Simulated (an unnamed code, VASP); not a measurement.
# SrO in VASP and in the unnamed code

```
Sr O
1.0
     0.00000    2.53220    2.53220
     2.53220    0.00000    2.53220
     2.53220    2.53220    0.00000
Sr O
1 1
Direct
  0.50000 0.50000 0.50000
  0.00000 0.00000 0.00000
```

Alike in both runs: functional LDA; k mesh 14 × 14 × 14; occupations fermi-dirac, width 0.05 eV; no spin polarisation.

The unnamed code relaxed the structure, and its values are those at the end. VASP's run is a single point on that final structure, the one shown.

|  | VASP | unnamed code |
| --- | --- | --- |
| version | VASP 6.6.1 | unnamed code |
| potentials or method | VASP PAW LDA potentials, release 64 (Sr_sv, O) | PAW with the unnamed code's default frozen-core files, scalar-relativistic |
| plane-wave cutoff (eV) | 600 | 420 |
| valence electrons in the cell | 16 | 16 |

|  | VASP | unnamed code | unnamed code less VASP |
| --- | --- | --- | --- |
| gap on the k mesh at the Fermi level (eV) | 3.06 | 3.12 | +0.062 |
| pressure (GPa) | 0.7 | 0.0 | -0.73 |

LDA's correlation is that of Perdew and Zunger in VASP and of Perdew and Wang (1992) in the unnamed code.

Time and hardware:

- unnamed code: 15 s of wall time on 1 thread of an Arm Neoverse V1, started by `dft run input.yaml --threads 1 --pin off --max-ram 3072MiB --backend cpu --events-out ev --progress --plain --runs-dir out`.

Each run was timed once on a shared host, so it is rough. The unnamed code's time covers its whole relaxation, of 7 steps. The unnamed code was a development build. These times show the scale of the cost.
